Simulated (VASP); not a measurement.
# Ti (I4/mmm) in VASP: a series of runs, part 3 of 3

VASP 6.6.1. The steps go on from the part before.

## (5) Single point, r2SCAN (strain -0.050 along x and y, +0.025 along z)

Input file POSCAR:

```
Ti
1.0
    0.0000000000      1.9285000000      2.0807500000
    1.9285000000      0.0000000000      2.0807500000
    1.9285000000      1.9285000000      0.0000000000
Ti
1
Direct
    0.0000000000      0.0000000000      0.0000000000
```

Input file INCAR.step1:

```
  PREC = Accurate
  ENCUT = 520
  ISMEAR = 0
  SIGMA = 0.15
  LREAL = False
  LASPH = True
  NELM = 100
  NBANDS = 12
  GGA = PE
  ALGO = Normal
  EDIFF = 1E-4
  LWAVE = True
  LCHARG = False
```

Input file INCAR.step2:

```
  PREC = Accurate
  ENCUT = 520
  EDIFF = 1E-6
  ISMEAR = 0
  SIGMA = 0.15
  LREAL = False
  LASPH = True
  NELM = 100
  ALGO = Normal
  ISIF = 2
  LWAVE = False
  LCHARG = True
  METAGGA = R2SCAN
  LMIXTAU = True
  LELF = True
  LVHAR = True
  NBANDS = 12
  ISTART = 1
```

Input file KPOINTS:

```
regular mesh
0
Gamma
  20 20 20
```

Potentials or basis: VASP PAW PBE potentials, release 64 (Ti_sv).

On the command line:

```sh
cat potpaw_PBE.64/Ti_sv/POTCAR > POTCAR
cp INCAR.step1 INCAR
mpirun -np 1 vasp_std > vasp.out
cp INCAR.step2 INCAR
mpirun -np 1 vasp_std > vasp.out
```

OUTCAR:

```text
PREC = Accurate
   ENCUT = 520
   EDIFF = 1E-6
   ISMEAR = 0
   LREAL = False
   LASPH = True
   NELM = 100
   ISIF = 2
   METAGGA = R2SCAN
   ISTART = 1

 ion  position               nearest neighbor table
   1  0.000  0.000  0.000-

  LATTYP: Found a body centered tetragonal cell.
 ALAT       =     2.7273108550
 C/A-ratio  =     1.5258620015

  Lattice vectors:

 A1 = (  -1.9285000000,   0.0000000000,   2.0807500000)
 A2 = (   1.9285000000,   0.0000000000,   2.0807500000)
 A3 = (   0.0000000000,   1.9285000000,  -2.0807500000)

Analysis of symmetry for initial positions (statically):
=====================================================================
 Subroutine PRICEL returns:
 Original cell was already a primitive cell.

 Routine SETGRP: Setting up the symmetry group for a
 body centered tetragonal supercell.

 Subroutine GETGRP returns: Found 16 space group operations
 (whereof 16 operations were pure point group operations)
 out of a pool of 16 trial point group operations.

The static configuration has the point symmetry D_4h.

Analysis of symmetry for dynamics (positions and initial velocities):
=====================================================================
 Subroutine PRICEL returns:
 Original cell was already a primitive cell.

 Routine SETGRP: Setting up the symmetry group for a
 body centered tetragonal supercell.

 Subroutine GETGRP returns: Found 16 space group operations
 (whereof 16 operations were pure point group operations)
 out of a pool of 16 trial point group operations.

The dynamic configuration has the point symmetry D_4h.

 Subroutine INISYM returns: Found 16 space group operations
 (whereof 16 operations are pure point group operations),
 and found     1 'primitive' translations

----------------------------------------------------------------------------------------

                                     Primitive cell

  volume of cell :      15.4771

  direct lattice vectors                    reciprocal lattice vectors
[... 113 lines left out ...]
   IVDW    =     0    specifies the selected vdW correction
   LEPSILON=     F    determine dielectric tensor
   LRPA    =     F    only Hartree local field effects (RPA)
 non-spin polarized calculation
 Gauss-broadening in eV      SIGMA  =   0.15
  energy-cutoff  :      520.00
  volume of cell :       15.48
 maximum number of plane-waves:       431
 NGX is ok and might be reduce to    24

 number of electron      12.0000000 magnetization

 Free energy of the ion-electron system (eV)
  ---------------------------------------------------
  ext. energy  EPLUGINS =         0.00000000
  ---------------------------------------------------
  free energy    TOTEN  =       -12.79253465 eV

  energy without entropy =      -12.77539479  energy(sigma->0) =      -12.78396472

 E-fermi :   9.5188     XC(G=0): -13.0133

 val. band max:        9.5152044693   @ k =   0.3000   0.0500   0.1000
 cond. band min:       9.5252864475   @ k =   0.5000   0.2500   0.1000
 fundamental gap:      0.0100819782
 Fermi energy:         9.5188215897

 k-point     1 :       0.0000    0.0000    0.0000
  band No.  band energies     occupation
      1     -49.3123      2.00000
      2     -23.9593      2.00000
      3     -23.9508      2.00000
      4     -23.9508      2.00000
      5       2.8348      2.00000
      6      10.1634      0.00000
      7      10.8725      0.00000
      8      10.8725      0.00000
      9      12.2199      0.00000
     10      13.0669      0.00000
     11      26.0478      0.00000
     12      29.9582      0.00000
[... 331 lines left out ...]
 k-point    24 :      -0.3500    0.0500    0.0000
  band No.  band energies     occupation
      1     -49.1363      2.00000
      2     -24.8182      2.00000
      3     -24.1183      2.00000
      4     -24.0074      2.00000
      5       6.2548      2.00000
      6       9.5814      0.55496
      7      10.2902      0.00000
      8      11.0841      0.00000
      9      13.1994      0.00000
     10      13.7892      0.00000
     11      21.2036      0.00000
     12      25.6818      0.00000

 [... further k-points ...]

------------------------ aborting loop because EDIFF is reached ----------------------------------------

  FORCE on cell =-STRESS in cart. coord.  units (eV):
  Direction    XX          YY          ZZ          XY          YZ          ZX
  --------------------------------------------------------------------------------------
  -------------------------------------------------------------------------------------
  Total        1.5927188      1.5927188      1.4105499      0.0000000      0.0000000      0.0000000
  in kB      164.8771638    164.8771638    146.0191658      0.0000000      0.0000000      0.0000000
  external PRESSURE =     158.5911645 kB  Pullay stress =       0.0000000 kB

 VOLUME and BASIS-vectors are now :
 -----------------------------------------------------------------------------
  energy-cutoff  :      520.00
  volume of cell :       15.48
      direct lattice vectors                 reciprocal lattice vectors
     0.000000000  1.928500000  2.080750000    -0.259268862  0.259268862  0.240297969
     1.928500000  0.000000000  2.080750000     0.259268862 -0.259268862  0.240297969
     1.928500000  1.928500000  0.000000000     0.259268862  0.259268862 -0.240297969

 POSITION                                       TOTAL-FORCE (eV/Angst)
 -----------------------------------------------------------------------------------
      0.00000      0.00000      0.00000         0.000000      0.000000      0.000000
 -----------------------------------------------------------------------------------
    total drift:                                0.000000      0.000000      0.000000

  FREE ENERGIE OF THE ION-ELECTRON SYSTEM (eV)
  ---------------------------------------------------
  free  energy   TOTEN  =       -12.7925346465 eV

  energy  without entropy=      -12.7753947923  energy(sigma->0) =      -12.78396472
```

OUTCAR.step1:

```text
PREC = Accurate
   ENCUT = 520
   ISMEAR = 0
   LREAL = False
   LASPH = True
   NELM = 100
[... 576 lines left out ...]

 POSITION                                       TOTAL-FORCE (eV/Angst)
 -----------------------------------------------------------------------------------
      0.00000      0.00000      0.00000         0.000000     -0.000000      0.000000
 -----------------------------------------------------------------------------------
    total drift:                                0.000000      0.000000      0.000000

  FREE ENERGIE OF THE ION-ELECTRON SYSTEM (eV)
  ---------------------------------------------------
  free  energy   TOTEN  =        -7.7012418588 eV

  energy  without entropy=       -7.6825186419  energy(sigma->0) =       -7.69188025
```

Wall time 5.2 min (1 thread of Intel Xeon Platinum 8375C at 2.90GHz (Ice Lake), shared host); peak memory 0.23 GiB.

What came out:

- Free energy: -12.7925 eV
- Pressure: 15.9 GPa
- Band gap on the k mesh: zero (bands 6 and 7 overlap by 1.61 eV)

Stress tensor (GPa, compression positive):
```
16.49  0.00  0.00
 0.00 16.49  0.00
 0.00  0.00 14.60
```

Caveat: the cell differs from its parent crystal (strain -0.050 along x and y, +0.025 along z); the cell stands under pressure; the PAW data sets were made with another functional, which shifts forces and pressure a little.

## (6) The runs side by side

```tsv
cell	gap on the mesh (eV)	pressure (GPa)
a = 2.763, b = 2.763, c = 2.727 Å, angles 60.4, 60.4, 59.1°, 1 atom	none	24.5
a = 2.800, b = 2.800, c = 2.727 Å, angles 60.9, 60.9, 58.3°, 1 atom	none	20.0
a = 2.763, b = 2.763, c = 2.799 Å, angles 59.6, 59.6, 60.9°, 1 atom	none	19.9
a = 2.837, b = 2.837, c = 2.727 Å, angles 61.3, 61.3, 57.5°, 1 atom	none	15.9
```

Alike in all rows: task single point; level r2SCAN; potentials or basis VASP PAW PBE potentials, release 64 (Ti_sv); no spin polarisation; k mesh 20 × 20 × 20; cutoff (eV) 520; smearing gaussian 0.15 eV.

Caveats: the cell stands under pressure; the PAW data sets were made with another functional, which shifts forces and pressure a little.

Absolute energies hang on the potentials; compare differences alone.
